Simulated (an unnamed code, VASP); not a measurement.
# One calculation of Sn5Se4S6, two programs

```xyz
15
Lattice="-0.0009 0.0108 -5.9119 0.0001 -6.4703 0.0117 -9.3423 3.2353 -0.0072" Properties=species:S:1:pos:R:3 pbc="T T T"
Sn   -5.6042   -3.2557   -0.0025
Sn   -7.5017   -0.0142   -0.0184
Sn   -1.8423   -3.2581   -0.0059
Sn   -3.7386    0.0416   -0.0329
Sn    0.0025    0.0161   -0.0281
Se   -5.6147   -1.0584   -4.3184
Se   -7.4756    2.1686   -4.3104
Se   -1.8662   -1.0575   -4.3229
Se   -3.7348   -2.1662   -1.6308
S    -3.7146   -4.3061   -4.4662
S    -0.0191   -4.3068   -4.4552
S    -5.6244    1.0800   -1.4847
S    -9.3233    1.0739   -1.4868
S    -1.8517   -5.3880   -1.4869
S    -7.4910   -2.1599   -1.4783
```

Alike in both runs: functional PBE; dispersion D3(BJ); k mesh 6 × 6 × 4; occupations gaussian, width 0.02 eV; no spin polarisation.

The unnamed code relaxed the structure, and its values are those at the end. VASP's run is a single point on that final structure, the one shown.

|  | VASP | unnamed code |
| --- | --- | --- |
| version | VASP 6.6.1 | unnamed code |
| potentials or method | VASP PAW PBE potentials, release 64 (Sn_d, Se, S) | scalar-relativistic, plane waves, PAW |
| plane-wave cutoff (eV) | 520 | 420 |
| valence electrons in the cell | 130 | 170 |

```csv
,VASP,unnamed code,unnamed code less VASP
gap on the k mesh at the Fermi level (eV),0.89,0.89,-0.001
least direct gap on the mesh (eV),1.20,1.21,+0.002
pressure (GPa),0.0,0.0,+0.04
rms of the force components (eV/Å),0.008,0.000,-0.0073
```

VASP's potentials hold 130 valence electrons a cell and the unnamed code's 170, so a difference there can come from the potentials and not from the codes.

Run times:

- unnamed code: 9.7 min of wall time on 4 threads of an Intel Xeon at 2.7 GHz, started by `dft run input.yaml --threads 4 --pin off --max-ram 10240MiB --backend cpu --events-out ev --progress --plain --runs-dir out`.

Each time is that of a single run on a shared host, so it is rough. The unnamed code's time covers its whole relaxation, of 6 steps. The unnamed code was a development build. These times show the scale of the cost.
